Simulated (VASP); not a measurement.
# PbSe (Fm-3m) in VASP: single point with r2SCAN

Aim: the single point of PbSe with r2SCAN.

All numbers are computed with VASP 6.6.1; they aren't measurements. Logs are shortened: lines on timing, memory, paths and dates and some standing lists are left out, and cuts for length are marked.

## 1. The cell of the first run

Symmetry: Fm-3m, No. 225, cubic system. Conventional cell: a = 6.036 Å, b = 6.036 Å, c = 6.036 Å, α = 90.00°, β = 90.00°, γ = 90.00°. Within 4.0 Å of Pb (site symmetry m-3m) lie 6 Se at 3.02 Å. Within 4.0 Å of Se (site symmetry m-3m) lie 6 Pb at 3.02 Å.

## 2. Single point, r2SCAN

The input, POSCAR:

```
PbSe
1.0
    0.0000000000      3.0180330000      3.0180330000
    3.0180330000      0.0000000000      3.0180330000
    3.0180330000      3.0180330000      0.0000000000
Pb Se
1 1
Direct
    0.0000000000      0.0000000000      0.0000000000
    0.5000000000      0.5000000000      0.5000000000
```

The input, INCAR.step1:

```
PREC = Accurate
ENCUT = 550
ISMEAR = -1
SIGMA = 0.1402
LREAL = F
LASPH = T
NELM = 120
NBANDS = 17
GGA = PE
ALGO = Normal
EDIFF = 1E-5
LWAVE = T
LCHARG = F
GGA_COMPAT = F
```

The input, INCAR.step2:

```
PREC = Accurate
ENCUT = 550
EDIFF = 1E-6
ISMEAR = -1
SIGMA = 0.1402
LREAL = F
LASPH = T
NELM = 120
ALGO = Normal
ISIF = 2
LWAVE = F
LCHARG = F
METAGGA = R2SCAN
LMIXTAU = T
NBANDS = 17
ISTART = 1
GGA_COMPAT = F
```

The input, KPOINTS:

```
regular mesh
0
Gamma
  10 10 10
```

Potentials or basis: VASP PAW PBE potentials, release 64 (Pb_d, Se).

Run with:

```console
> cat potpaw_PBE.64/Pb_d/POTCAR potpaw_PBE.64/Se/POTCAR > POTCAR
> cp INCAR.step1 INCAR
> mpirun -np 1 vasp_std > vasp.out
> cp INCAR.step2 INCAR
> mpirun -np 1 vasp_std > vasp.out
```

OUTCAR:

```text
PREC = Accurate
   ENCUT = 550
   EDIFF = 1E-6
   ISMEAR = -1
   LREAL = F
   LASPH = T
   NELM = 120
   ISIF = 2
   METAGGA = R2SCAN
   ISTART = 1

 ion  position               nearest neighbor table
   1  0.000  0.000  0.000-   2 3.02   2 3.02   2 3.02   2 3.02   2 3.02   2 3.02
   2  0.500  0.500  0.500-   1 3.02   1 3.02   1 3.02   1 3.02   1 3.02   1 3.02

  LATTYP: Found a face centered cubic cell.
 ALAT       =     6.0360660000

  Lattice vectors:

 A1 = (   0.0000000000,   3.0180330000,   3.0180330000)
 A2 = (   3.0180330000,   0.0000000000,   3.0180330000)
 A3 = (   3.0180330000,   3.0180330000,   0.0000000000)

Analysis of symmetry for initial positions (statically):
=====================================================================
 Subroutine PRICEL returns:
 Original cell was already a primitive cell.

 Routine SETGRP: Setting up the symmetry group for a
 face centered cubic supercell.

 Subroutine GETGRP returns: Found 48 space group operations
 (whereof 48 operations were pure point group operations)
 out of a pool of 48 trial point group operations.

The static configuration has the point symmetry O_h .

Analysis of symmetry for dynamics (positions and initial velocities):
=====================================================================
 Subroutine PRICEL returns:
 Original cell was already a primitive cell.

 Routine SETGRP: Setting up the symmetry group for a
 face centered cubic supercell.

 Subroutine GETGRP returns: Found 48 space group operations
 (whereof 48 operations were pure point group operations)
 out of a pool of 48 trial point group operations.

The dynamic configuration has the point symmetry O_h .

 Subroutine INISYM returns: Found 48 space group operations
 (whereof 48 operations are pure point group operations),
 and found     1 'primitive' translations

----------------------------------------------------------------------------------------

                                     Primitive cell

  volume of cell :      54.9796

  direct lattice vectors                    reciprocal lattice vectors
     0.000000000  3.018033000  3.018033000    -0.165670819  0.165670819  0.165670819
     3.018033000  0.000000000  3.018033000     0.165670819 -0.165670819  0.165670819
     3.018033000  3.018033000  0.000000000     0.165670819  0.165670819 -0.165670819

  length of vectors
     4.268143200  4.268143200  4.268143200     0.286950276  0.286950276  0.286950276

  position of ions in fractional coordinates (direct lattice)
     0.000000000  0.000000000  0.000000000
     0.500000000  0.500000000  0.500000000

  ion indices of the primitive-cell ions
   primitive index   ion index
                 1           1
                 2           2

----------------------------------------------------------------------------------------

 KPOINTS: regular mesh

Automatic generation of k-mesh.
 Grid dimensions read from file:
 generate k-points for:   10   10   10

 Generating k-lattice:

  Cartesian coordinates                     Fractional coordinates (reciprocal lattice)
    -0.016567082  0.016567082  0.016567082     0.100000000  0.000000000  0.000000000
     0.016567082 -0.016567082  0.016567082     0.000000000  0.100000000  0.000000000
     0.016567082  0.016567082 -0.016567082     0.000000000  0.000000000  0.100000000

  Length of vectors
     0.028695028  0.028695028  0.028695028

  Shift w.r.t. Gamma in fractional coordinates (k-lattice)
     0.000000000  0.000000000  0.000000000

 Subroutine IBZKPT returns following result:
 ===========================================

 Found     47 irreducible k-points:

 Following reciprocal coordinates:
            Coordinates               Weight
  0.000000  0.000000  0.000000      1.000000
  0.100000  0.000000  0.000000      8.000000
  0.200000  0.000000  0.000000      8.000000
  0.300000  0.000000  0.000000      8.000000
  0.400000  0.000000  0.000000      8.000000
  0.500000  0.000000  0.000000      4.000000
[... 16 lines left out ...]
  0.300000  0.300000  0.000000      6.000000
  0.400000  0.300000  0.000000     24.000000
 [... further k-points ...]
   k-points           NKPTS =     47   k-points in BZ     NKDIM =     47   number of bands    NBANDS=     17
   number of dos      NEDOS =    301   number of ions     NIONS =      2
   total plane-waves  NPLWV =  46656
   dimension x,y,z NGX =    36 NGY =   36 NGZ =   36
   dimension x,y,z NGXF=    72 NGYF=   72 NGZF=   72
   ions per type =               1   1
   NGX,Y,Z   is equivalent  to a cutoff of  14.02, 14.02, 14.02 a.u.
   NGXF,Y,Z  is equivalent  to a cutoff of  28.04, 28.04, 28.04 a.u.
 SYSTEM =  unknown system
   PREC   = accura    normal or accurate (medium, high low for compatibility)
   ISTART =      1    job   : 0-new  1-cont  2-samecut
   ICHARG =      0    charge: 1-file 2-atom 10-const
   ISPIN  =      1    spin polarized calculation?
   LNONCOLLINEAR =      F non collinear calculations
   LSORBIT =      F    spin-orbit coupling
   LASPH  =      T    aspherical Exc in radial PAW
   ENCUT  =  550.0 eV  40.42 Ry    6.36 a.u.   8.16  8.16  8.16*2*pi/ulx,y,z
   NELM   =    120;   NELMIN=  2; NELMDL=  0     # of ELM steps
   EDIFF  = 0.1E-05   stopping-criterion for ELM
   LREAL  =      F    real-space projection
   EDIFFG = 0.1E-04   stopping-criterion for IOM
   NSW    =      0    number of steps for IOM
   IBRION =     -1    ionic relax: 0-MD 1-quasi-New 2-CG
   NFREE  =      0    steps in history (QN), initial steepest desc. (CG)
   ISIF   =      2    stress and relaxation
   ISYM   =      2    0-nonsym 1-usesym 2-fastsym
   POTIM  = 0.5000    time-step for ionic-motion
   TEBEG  =    0.0;   TEEND  =   0.0 temperature during run
   PSTRESS=    0.0 pullay stress
   NELECT =      20.0000    total number of electrons
   NUPDOWN=      -1.0000    fix difference up-down
   EMIN   =  10.00;   EMAX   =-10.00  energy-range for DOS
   EFERMI =   0.00;   METHOD = LEGACY
   ISMEAR =    -1;   SIGMA  =   0.14  broadening in eV -4-tet -1-fermi 0-gaus
   EFERMI_NEDOS =   21; number of points for ismear=-14 and -15
   IALGO  =     38    algorithm
   IMIX   =      4    mixing-type and parameters
     AMIX     =   0.40;   BMIX     =  1.00
     AMIX_MAG =   1.60;   BMIX_MAG =  1.00
  volume/ion in A,a.u.               =      27.49       185.51
  Fermi-wavevector in a.u.,A,eV,Ry     =   1.168649  2.208427 18.582035  1.365741
  Thomas-Fermi vector in A             =   2.305133
   LORBIT       =      0    0 simple, 1 ext, 2 COOP (PROOUT), +10 PAW based schemes
   METAGGA = R2SCAN    functional components
   LHFCALC =     F    Hartree Fock is set to
   AEXX    =    0.0000 exact exchange contribution
   IVDW    =     0    specifies the selected vdW correction
   LEPSILON=     F    determine dielectric tensor
   LRPA    =     F    only Hartree local field effects (RPA)
 non-spin polarized calculation
  energy-cutoff  :      550.00
  volume of cell :       54.98
 maximum number of plane-waves:      1639
 NGX is ok and might be reduce to    36

 number of electron      19.9999997 magnetization

 Free energy of the ion-electron system (eV)
  ---------------------------------------------------
  ext. energy  EPLUGINS =         0.00000000
  ---------------------------------------------------
  free energy    TOTEN  =       -71.88958361 eV

  energy without entropy =      -71.88704220  energy(sigma->0) =      -71.88831291

 E-fermi :   5.7427     XC(G=0): -10.2792

 val. band max:        5.5133566071   @ k =   0.5000   0.0000   0.0000
 cond. band min:       5.9366542457   @ k =   0.5000   0.0000   0.0000
 fundamental gap:      0.4232976386
 Fermi energy:         5.7427237596

 k-point     1 :       0.0000    0.0000    0.0000
  band No.  band energies     occupation
      1     -12.0846      2.00000
      2     -12.0846      2.00000
      3     -12.0846      2.00000
      4     -12.0844      2.00000
      5     -12.0844      2.00000
      6      -9.0778      2.00000
[... 9 lines left out ...]
     16      12.3181      0.00000
     17      13.9694      0.00000

 k-point     2 :       0.1000    0.0000    0.0000
  band No.  band energies     occupation
      1     -12.0875      2.00000
      2     -12.0875      2.00000
      3     -12.0842      2.00000
      4     -12.0808      2.00000
      5     -12.0808      2.00000
      6      -8.9927      2.00000
[... 9 lines left out ...]
     16      12.5653      0.00000
     17      14.8969      0.00000

 k-point     3 :       0.2000    0.0000    0.0000
  band No.  band energies     occupation
      1     -12.0956      2.00000
      2     -12.0956      2.00000
      3     -12.0834      2.00000
      4     -12.0711      2.00000
      5     -12.0711      2.00000
      6      -8.7496      2.00000
[... 9 lines left out ...]
     16      13.1775      0.00000
     17      16.5628      0.00000

 k-point     4 :       0.3000    0.0000    0.0000
  band No.  band energies     occupation
      1     -12.1057      2.00000
      2     -12.1057      2.00000
      3     -12.0826      2.00000
      4     -12.0591      2.00000
      5     -12.0591      2.00000
      6      -8.3941      2.00000
[... 9 lines left out ...]
     16      14.1032      0.00000
     17      18.1139      0.00000
[... 343 lines left out ...]
      1     -12.1155      2.00000
      2     -12.1055      2.00000
      3     -12.0790      2.00000
      4     -12.0652      2.00000
      5     -12.0582      2.00000
      6      -8.2593      2.00000
[... 9 lines left out ...]
     16      15.6700      0.00000
     17      16.1851      0.00000

 k-point    23 :       0.3000    0.3000    0.0000
  band No.  band energies     occupation
      1     -12.1820      2.00000
      2     -12.0986      2.00000
      3     -12.0696      2.00000
      4     -12.0508      2.00000
      5     -12.0508      2.00000
      6      -8.1163      2.00000
[... 9 lines left out ...]
     16      16.1192      0.00000
     17      16.6213      0.00000

 k-point    24 :       0.4000    0.3000    0.0000
  band No.  band energies     occupation
      1     -12.2058      2.00000
      2     -12.0986      2.00000
      3     -12.0715      2.00000
      4     -12.0452      2.00000
      5     -12.0422      2.00000
      6      -7.8251      2.00000
[... 9 lines left out ...]
     16      16.8117      0.00000
     17      17.5609      0.00000

 [... further k-points ...]

------------------------ aborting loop because EDIFF is reached ----------------------------------------

  FORCE on cell =-STRESS in cart. coord.  units (eV):
  Direction    XX          YY          ZZ          XY          YZ          ZX
  --------------------------------------------------------------------------------------
  -------------------------------------------------------------------------------------
  Total        1.4426193      1.4426193      1.4426193      0.0000000      0.0000000     -0.0000000
  in kB       42.0397740     42.0397740     42.0397740      0.0000000      0.0000000     -0.0000000
  external PRESSURE =      42.0397740 kB  Pullay stress =       0.0000000 kB

 VOLUME and BASIS-vectors are now :
 -----------------------------------------------------------------------------
  energy-cutoff  :      550.00
  volume of cell :       54.98
      direct lattice vectors                 reciprocal lattice vectors
     0.000000000  3.018033000  3.018033000    -0.165670819  0.165670819  0.165670819
     3.018033000  0.000000000  3.018033000     0.165670819 -0.165670819  0.165670819
     3.018033000  3.018033000  0.000000000     0.165670819  0.165670819 -0.165670819

 POSITION                                       TOTAL-FORCE (eV/Angst)
 -----------------------------------------------------------------------------------
      0.00000      0.00000      0.00000         0.000000      0.000000     -0.000000
      3.01803      3.01803      3.01803         0.000000      0.000000      0.000000
 -----------------------------------------------------------------------------------
    total drift:                               -0.000000      0.000000      0.000000

  FREE ENERGIE OF THE ION-ELECTRON SYSTEM (eV)
  ---------------------------------------------------
  free  energy   TOTEN  =       -71.8895836076 eV

  energy  without entropy=      -71.8870422026  energy(sigma->0) =      -71.88831291
```

It took 3 min on 1 thread of Intel Xeon (Emerald Rapids), shared host; peak memory 0.24 GiB.

What came out:

* Free energy: -71.8896 eV
* Pressure: 4.2 GPa
* Band gap on the k mesh: 0.42 eV

Caveat: the cell stands under pressure; the PAW data sets were made with another functional, which shifts forces and pressure a little; spin-orbit coupling is left out, which moves the levels of the heavy elements. A k mesh can miss the band edges.
